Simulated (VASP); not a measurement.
Input of a VASP 6.6.1 run:

File POSCAR:

```
Co
1.0
    0.0000000000      2.5172988839      2.5172988839
    2.5172988839      0.0000000000      2.5172988839
    2.5172988839      2.5172988839      0.0000000000
Co
2
Direct
    0.1250000000      0.1250000000      0.1250000000
    0.8750000000      0.8750000000      0.8750000000
```

INCAR.step1

```
SYSTEM = Co
ALGO = Normal
EDIFF = 1E-4
ENCUT = 520
GGA = PE
ISMEAR = -1
ISPIN = 2
LASPH = .TRUE.
LCHARG = .FALSE.
LMAXMIX = 4
LREAL = .FALSE.
LWAVE = .TRUE.
MAGMOM = 1.7 1.7
NBANDS = 20
NELM = 150
PREC = Accurate
SIGMA = 0.05
```

File INCAR.step2:

```
SYSTEM = Co
ALGO = Normal
EDIFF = 1E-6
ENCUT = 520
ISIF = 2
ISMEAR = -1
ISPIN = 2
ISTART = 1
LASPH = .TRUE.
LCHARG = .TRUE.
LELF = .TRUE.
LMAXMIX = 4
LMIXTAU = .TRUE.
LORBIT = 11
LREAL = .FALSE.
LVHAR = .TRUE.
LWAVE = .FALSE.
MAGMOM = 1.7 1.7
METAGGA = R2SCAN
NBANDS = 20
NELM = 150
PREC = Accurate
SIGMA = 0.05
```

The input KPOINTS:

```
k-points
0
G
  11 11 11
  0 0 0
```

Potentials or basis: VASP PAW PBE potentials, release 64 (Co).

The run is started by

```console
$ cat potpaw_PBE.64/Co/POTCAR > POTCAR
$ cp INCAR.step1 INCAR
$ mpirun -np 1 vasp_std > vasp.out
$ cp INCAR.step2 INCAR
$ mpirun -np 1 vasp_std > vasp.out
```

(1) Estimate the site moments.

(2) Estimate the net moment.

(3) Predict the pressure.

Results:

(1) Co +1.84 μB.

(2) 3.66 μB per cell.

(3) -0.5 GPa.

Caveat: the PAW data sets were made with another functional, which shifts forces and pressure a little.

Time and hardware: the r2SCAN single point behind this (2 atoms in its input) took 4.5 min (wall time) on one MPI rank of Intel Xeon Platinum 8259CL (Skylake/Cascade Lake). The host was shared with other jobs.
